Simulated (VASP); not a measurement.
NiSO, a slab with vacuum:

```xyz
3
Lattice="3.4827 0.0000 0.0000 -1.7414 3.0161 0.0000 0.0000 0.0000 29.0966" Properties=species:S:1:pos:R:3 pbc="T T T"
Ni    0.0000    2.0107    8.9884
O     1.7414    1.0054    9.8408
S     1.7414    1.0054    8.1709
```

This cell differs from its parent crystal: strain +2.0%.

Base run:

```yaml
Program: VASP 6.6.1
Functional: r2SCAN
Potentials_or_basis: VASP PAW PBE potentials, release 64 (Ni, O, S)
Cutoff: 520 eV
k_mesh: 12 × 12 × 1
Occupations: gaussian, width 0.01 eV
Spin: no spin polarisation
```

Its results: band gap on the k mesh 0.13 eV (least direct gap 0.63 eV); largest force 0.015 eV/Å.

**Question.** The run is repeated on the same cell with these changes: functional from r2SCAN to PBE; occupations from gaussian, width 0.01 eV to fermi-dirac, width 0.02 eV. What comes out?

**Answer.** Band gap on the k mesh 0.27 eV (least direct gap 0.70 eV); largest force 0.404 eV/Å.

Caveats: the run has no spin polarisation; the PAW data sets were made with another functional, which shifts forces and pressure a little (at least some runs).

A k mesh can miss the band edges.

Wall-clock times with 3 atoms in the input: PBE single point, 2.6 min; r2SCAN single point, 17 min. They ran on one MPI rank of virtual AMD Turin. Launch command: `mpirun -np 1 vasp_std > vasp.out`. Each time covers all that its run computed. The hosts were shared, so the times are rough.
